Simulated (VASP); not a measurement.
# TlAg2PS4 (P1) in VASP: single point with r2SCAN

Aim: the single point of TlAg2PS4 with r2SCAN.

Everything below comes from runs of VASP 6.6.1. Logs are shortened: lines on timing, memory, paths and dates and some standing lists are left out, and cuts for length are marked.

**1. The cell of the first run**

The typed cell holds 8 atoms: a = 6.100 Å, b = 5.938 Å, c = 6.128 Å, α = 115.20°, β = 115.93°, γ = 96.41°.

**2. Single point, r2SCAN**

Input file POSCAR:

```
TlAg2PS4
1.0
   -3.1930621100      3.2284752000      4.0727821100
    3.1439693200     -3.1262766800      3.9496806100
    3.3221244000      3.2553379700     -3.9896261200
Tl Ag P S
1 2 1 4
Direct
    0.5064750000      0.5072950000      0.0112250000
    0.7517500000      0.2639400000      0.4995650000
    0.2452120000      0.7449100000      0.4946740000
    0.0071790000      0.0043050000      0.0021540000
    0.3249420000      0.3198520000      0.3609620000
    0.6797460000      0.0349900000      0.9970550000
    0.9672590000      0.9564180000      0.6455300000
    0.0495380000      0.6707060000      0.0020010000
```

Input file INCAR.step1:

```
PREC     = Accurate       # precision mode
ENCUT    = 520            # plane-wave cutoff, eV
ISMEAR   = -1             # smearing method
SIGMA    = 0.036          # smearing width, eV
LREAL    = F              # projectors in reciprocal space
LASPH    = T              # aspherical terms in the spheres
NELM     = 100            # most SCF steps
NBANDS   = 42             # bands
GGA      = PE             # functional
ALGO     = Normal         # electronic algorithm
EDIFF    = 1E-4           # SCF threshold, eV
LWAVE    = T              # write WAVECAR
LCHARG   = F              # write CHGCAR
```

Input file INCAR.step2:

```
PREC     = Accurate       # precision mode
ENCUT    = 520            # plane-wave cutoff, eV
EDIFF    = 1E-6           # SCF threshold, eV
ISMEAR   = -1             # smearing method
SIGMA    = 0.036          # smearing width, eV
LREAL    = F              # projectors in reciprocal space
LASPH    = T              # aspherical terms in the spheres
NELM     = 100            # most SCF steps
ALGO     = Normal         # electronic algorithm
ISIF     = 2              # what is computed and relaxed
LWAVE    = F              # write WAVECAR
LCHARG   = F              # write CHGCAR
METAGGA  = R2SCAN         # meta-GGA
LMIXTAU  = T            
NBANDS   = 42             # bands
ISTART   = 1
```

Input file KPOINTS:

```
Automatic mesh
0
Gamma
  4 4 4
  0.5 0.5 0.5
```

Potentials or basis: VASP PAW PBE potentials, release 64 (Tl_d, Ag, P, S).

Run with:

```
cat potpaw_PBE.64/Tl_d/POTCAR potpaw_PBE.64/Ag/POTCAR potpaw_PBE.64/P/POTCAR potpaw_PBE.64/S/POTCAR > POTCAR
cp INCAR.step1 INCAR
mpirun -np 1 vasp_std > vasp.out
cp INCAR.step2 INCAR
mpirun -np 1 vasp_std > vasp.out
```

OUTCAR:

```text
PREC = Accurate
   ENCUT = 520
   EDIFF = 1E-6
   ISMEAR = -1
   LREAL = F
   LASPH = T
   NELM = 100
   ISIF = 2
   METAGGA = R2SCAN
   ISTART = 1

 ion  position               nearest neighbor table
   1  0.506  0.507  0.011-   8 3.04   6 3.09   7 3.17   5 3.23   6 3.24   5 3.30   8 3.38   7 3.38
                             2 3.68   3 3.79   3 3.80   3 3.80   2 3.81   3 3.85   2 3.86
   2  0.752  0.264  0.500-   5 2.47   8 2.53   6 2.58   7 2.60   1 3.68   1 3.81   1 3.86
   3  0.245  0.745  0.495-   5 2.48   7 2.48   8 2.52   6 2.61   1 3.79   1 3.80   1 3.80   1 3.85

   4  0.007  0.004  0.002-   7 1.98   6 2.01   5 2.01   8 2.03
   5  0.325  0.320  0.361-   4 2.01   2 2.47   3 2.48   1 3.23   1 3.30
   6  0.680  0.035  0.997-   4 2.01   2 2.58   3 2.61   1 3.09   1 3.24
   7  0.967  0.956  0.646-   4 1.98   3 2.48   2 2.60   1 3.17   1 3.38
   8  0.050  0.671  0.002-   4 2.03   3 2.52   2 2.53   1 3.04   1 3.38

  LATTYP: Found a triclinic cell.
 ALAT       =     6.1278750318
 B/A-ratio  =     1.3093060488
 C/A-ratio  =     1.0554237693
 COS(alpha) =     0.0120390069
 COS(beta)  =     0.5566370325
 COS(gamma) =     0.6475473811

  Lattice vectors:

 A1 = (  -3.3221244000,  -3.2553379700,   3.9896261200)
 A2 = (  -0.0490927900,   0.1021985200,   8.0224627200)
 A3 = (  -6.4660937200,  -0.1290612900,   0.0399455100)

Analysis of symmetry for initial positions (statically):
=====================================================================
 Subroutine PRICEL returns:
 Original cell was already a primitive cell.

 Routine SETGRP: Setting up the symmetry group for a
 triclinic supercell.

 Subroutine GETGRP returns: Found  1 space group operations
 (whereof  1 operations were pure point group operations)
 out of a pool of  2 trial point group operations.

The static configuration has the point symmetry C_1 .

Analysis of symmetry for dynamics (positions and initial velocities):
=====================================================================
 Subroutine PRICEL returns:
 Original cell was already a primitive cell.

 Routine SETGRP: Setting up the symmetry group for a
 triclinic supercell.

 Subroutine GETGRP returns: Found  1 space group operations
 (whereof  1 operations were pure point group operations)
 out of a pool of  2 trial point group operations.

The dynamic configuration has the point symmetry C_1 .

 Subroutine INISYM returns: Found  1 space group operations
 (whereof  1 operations are pure point group operations),
 and found     1 'primitive' translations

----------------------------------------------------------------------------------------

                                     Primitive cell

  volume of cell :     168.0695

  direct lattice vectors                    reciprocal lattice vectors
    -3.193062110  3.228475200  4.072782110    -0.002289947  0.152702284  0.122690708
     3.143969320 -3.126276680  3.949680610     0.155523134 -0.004707368  0.125661681
     3.322124400  3.255337970 -3.989626120     0.151628306  0.151224830 -0.000998583

  length of vectors
     6.099692769  5.937855327  6.127875032     0.195898548  0.200001156  0.214152024

  position of ions in fractional coordinates (direct lattice)
     0.506475000  0.507295000  0.011225000
     0.751750000  0.263940000  0.499565000
     0.245212000  0.744910000  0.494674000
     0.007179000  0.004305000  0.002154000
     0.324942000  0.319852000  0.360962000
     0.679746000  0.034990000  0.997055000
     0.967259000  0.956418000  0.645530000
     0.049538000  0.670706000  0.002001000

  ion indices of the primitive-cell ions
   primitive index   ion index
                 1           1
                 2           2
                 3           3
                 4           4
                 5           5
                 6           6
                 7           7
                 8           8

----------------------------------------------------------------------------------------

 KPOINTS: Automatic mesh

Automatic generation of k-mesh.
 Grid dimensions read from file:
 generate k-points for:    4    4    4

 Generating k-lattice:

  Cartesian coordinates                     Fractional coordinates (reciprocal lattice)
    -0.000572487  0.038175571  0.030672677     0.250000000  0.000000000 -0.000000000
     0.038880783 -0.001176842  0.031415420     0.000000000  0.250000000  0.000000000
     0.037907077  0.037806207 -0.000249646     0.000000000 -0.000000000  0.250000000

  Length of vectors
     0.048974637  0.050000289  0.053538006

  Shift w.r.t. Gamma in fractional coordinates (k-lattice)
     0.500000000  0.500000000  0.500000000

 Subroutine IBZKPT returns following result:
 ===========================================

 Found     32 irreducible k-points:

 Following reciprocal coordinates:
            Coordinates               Weight
  0.125000  0.125000  0.125000      2.000000
  0.375000  0.125000  0.125000      2.000000
 -0.375000  0.125000  0.125000      2.000000
 -0.125000  0.125000  0.125000      2.000000
  0.125000  0.375000  0.125000      2.000000
  0.375000  0.375000  0.125000      2.000000
[... 16 lines left out ...]
 -0.375000  0.375000  0.375000      2.000000
 -0.125000  0.375000  0.375000      2.000000
 [... further k-points ...]
   k-points           NKPTS =     32   k-points in BZ     NKDIM =     32   number of bands    NBANDS=     42
   number of dos      NEDOS =    301   number of ions     NIONS =      8
   total plane-waves  NPLWV = 110592
   dimension x,y,z NGX =    48 NGY =   48 NGZ =   48
   dimension x,y,z NGXF=    96 NGYF=   96 NGZF=   96
   ions per type =               1   2   1   4
   NGX,Y,Z   is equivalent  to a cutoff of  13.08, 13.44, 13.02 a.u.
   NGXF,Y,Z  is equivalent  to a cutoff of  26.16, 26.88, 26.04 a.u.
 SYSTEM =  unknown system
   PREC   = accura    normal or accurate (medium, high low for compatibility)
   ISTART =      1    job   : 0-new  1-cont  2-samecut
   ICHARG =      0    charge: 1-file 2-atom 10-const
   ISPIN  =      1    spin polarized calculation?
   LNONCOLLINEAR =      F non collinear calculations
   LSORBIT =      F    spin-orbit coupling
   LASPH  =      T    aspherical Exc in radial PAW
   ENCUT  =  520.0 eV  38.22 Ry    6.18 a.u.  11.34 11.04 11.39*2*pi/ulx,y,z
   NELM   =    100;   NELMIN=  2; NELMDL=  0     # of ELM steps
   EDIFF  = 0.1E-05   stopping-criterion for ELM
   LREAL  =      F    real-space projection
   EDIFFG = 0.1E-04   stopping-criterion for IOM
   NSW    =      0    number of steps for IOM
   IBRION =     -1    ionic relax: 0-MD 1-quasi-New 2-CG
   NFREE  =      0    steps in history (QN), initial steepest desc. (CG)
   ISIF   =      2    stress and relaxation
   ISYM   =      2    0-nonsym 1-usesym 2-fastsym
   POTIM  = 0.5000    time-step for ionic-motion
   TEBEG  =    0.0;   TEEND  =   0.0 temperature during run
   PSTRESS=    0.0 pullay stress
   NELECT =      64.0000    total number of electrons
   NUPDOWN=      -1.0000    fix difference up-down
   EMIN   =  10.00;   EMAX   =-10.00  energy-range for DOS
   EFERMI =   0.00;   METHOD = LEGACY
   ISMEAR =    -1;   SIGMA  =   0.04  broadening in eV -4-tet -1-fermi 0-gaus
   EFERMI_NEDOS =   21; number of points for ismear=-14 and -15
   IALGO  =     38    algorithm
   IMIX   =      4    mixing-type and parameters
     AMIX     =   0.40;   BMIX     =  1.00
     AMIX_MAG =   1.60;   BMIX_MAG =  1.00
  volume/ion in A,a.u.               =      21.01       141.77
  Fermi-wavevector in a.u.,A,eV,Ry     =   1.186602  2.242353 19.157345  1.408025
  Thomas-Fermi vector in A             =   2.322772
   LORBIT       =      0    0 simple, 1 ext, 2 COOP (PROOUT), +10 PAW based schemes
   METAGGA = R2SCAN    functional components
   LHFCALC =     F    Hartree Fock is set to
   AEXX    =    0.0000 exact exchange contribution
   IVDW    =     0    specifies the selected vdW correction
   LEPSILON=     F    determine dielectric tensor
   LRPA    =     F    only Hartree local field effects (RPA)
 non-spin polarized calculation
  energy-cutoff  :      520.00
  volume of cell :      168.07
 maximum number of plane-waves:      4544
 NGX is ok and might be reduce to    48

 number of electron      64.0000003 magnetization

 Free energy of the ion-electron system (eV)
  ---------------------------------------------------
  ext. energy  EPLUGINS =         0.00000000
  ---------------------------------------------------
  free energy    TOTEN  =      -139.50539472 eV

  energy without entropy =     -139.50539472  energy(sigma->0) =     -139.50539472

 E-fermi :   6.0718     XC(G=0): -10.4982

 val. band max:        5.2314001346   @ k =  -0.3750  -0.3750   0.3750
 cond. band min:       7.4877881839   @ k =  -0.3750  -0.3750   0.1250
 fundamental gap:      2.2563880493
 Fermi energy:         6.0717956333

 k-point     1 :       0.1250    0.1250    0.1250
  band No.  band energies     occupation
      1     -11.8747      2.00000
      2      -8.8781      2.00000
      3      -8.6184      2.00000
      4      -8.5582      2.00000
      5      -5.7160      2.00000
      6      -5.6933      2.00000
[... 34 lines left out ...]
     41      11.8270      0.00000
     42      12.0612      0.00000

 k-point     2 :       0.3750    0.1250    0.1250
  band No.  band energies     occupation
      1     -11.8305      2.00000
      2      -8.9060      2.00000
      3      -8.7385      2.00000
      4      -8.5493      2.00000
      5      -5.7346      2.00000
      6      -5.6895      2.00000
[... 34 lines left out ...]
     41      10.9380      0.00000
     42      11.8891      0.00000

 k-point     3 :      -0.3750    0.1250    0.1250
  band No.  band energies     occupation
      1     -11.8705      2.00000
      2      -8.8091      2.00000
      3      -8.7327      2.00000
      4      -8.5252      2.00000
      5      -5.7189      2.00000
      6      -5.6869      2.00000
[... 897 lines left out ...]
      4      -8.6361      2.00000
      5      -5.7173      2.00000
      6      -5.6983      2.00000
[... 34 lines left out ...]
     41      11.2086      0.00000
     42      11.3414      0.00000

 k-point    24 :      -0.1250    0.3750    0.3750
  band No.  band energies     occupation
      1     -11.8019      2.00000
      2      -8.8810      2.00000
      3      -8.7878      2.00000
      4      -8.6009      2.00000
      5      -5.7257      2.00000
      6      -5.6980      2.00000
[... 34 lines left out ...]
     41      11.1933      0.00000
     42      12.1973      0.00000

 [... further k-points ...]

------------------------ aborting loop because EDIFF is reached ----------------------------------------

  FORCE on cell =-STRESS in cart. coord.  units (eV):
  Direction    XX          YY          ZZ          XY          YZ          ZX
  --------------------------------------------------------------------------------------
  -------------------------------------------------------------------------------------
  Total        6.7997052      6.7183992      4.7452728     -1.0334946     -0.9195254     -0.3828261
  in kB       64.8204180     64.0453415     45.2358675     -9.8521257     -8.7656772     -3.6494156
  external PRESSURE =      58.0338757 kB  Pullay stress =       0.0000000 kB

 VOLUME and BASIS-vectors are now :
 -----------------------------------------------------------------------------
  energy-cutoff  :      520.00
  volume of cell :      168.07
      direct lattice vectors                 reciprocal lattice vectors
    -3.193062110  3.228475200  4.072782110    -0.002289947  0.152702284  0.122690708
     3.143969320 -3.126276680  3.949680610     0.155523134 -0.004707368  0.125661681
     3.322124400  3.255337970 -3.989626120     0.151628306  0.151224830 -0.000998583

 POSITION                                       TOTAL-FORCE (eV/Angst)
 -----------------------------------------------------------------------------------
      0.01500      0.08574      4.02163        -0.092442     -0.015629      0.129020
      0.08905      3.22811      2.11112        -0.179476      0.198109      0.047348
      3.20237      0.07320      1.96729         0.155439      0.089142      0.070959
     -0.00223      0.01673      0.03765         0.073814      0.452467     -0.656068
      1.16721      1.22417      1.14663         0.340099      0.294754     -0.033189
      1.25188      5.33091     -1.07122         0.365647     -0.231002     -0.121962
      2.06296      2.23416      5.14156        -0.509360     -0.931354      0.699909
      1.95715     -1.93037      2.84285        -0.153720      0.143513     -0.136019
 -----------------------------------------------------------------------------------
    total drift:                                0.000351      0.000064     -0.000206

  FREE ENERGIE OF THE ION-ELECTRON SYSTEM (eV)
  ---------------------------------------------------
  free  energy   TOTEN  =      -139.5053947171 eV

  energy  without entropy=     -139.5053947171  energy(sigma->0) =     -139.50539472
```

Run time: 6.4 min. Hardware: 1 thread of Intel Xeon 6975P-C (Granite Rapids), shared host; peak memory 0.49 GiB.

What came out:

- Free energy: -139.5054 eV
- Pressure: 5.8 GPa
- Largest force: 1.272 eV/Å
- Band gap on the k mesh: 2.26 eV (least direct gap 2.50 eV)

Forces in eV/Å, atoms in the order of the input:
```
Tl  -0.092 -0.016  0.129
Ag  -0.179  0.198  0.047
Ag   0.155  0.089  0.071
P    0.074  0.452 -0.656
S    0.340  0.295 -0.033
S    0.366 -0.231 -0.122
S   -0.509 -0.931  0.700
S   -0.154  0.144 -0.136
```

Stress tensor (GPa, compression positive):
```
 6.48 -0.99 -0.36
-0.99  6.40 -0.88
-0.36 -0.88  4.52
```

Levels at points of the mesh, in eV from the valence-band top:
```tsv
k point	band 28	band 29	band 30	band 31	band 32	band 33	band 34	band 35	band 36	band 37
(0.12, 0.12, 0.12)	-2.12	-1.59	-1.44	-1.03	-0.71	2.64	3.09	3.56	3.70	4.05
```

Caveat: the cell stands under pressure; the PAW data sets were made with another functional, which shifts forces and pressure a little; spin-orbit coupling is left out, which moves the levels of the heavy elements; a shifted mesh leaves out Γ, where band edges can lie. A k mesh can miss the band edges.
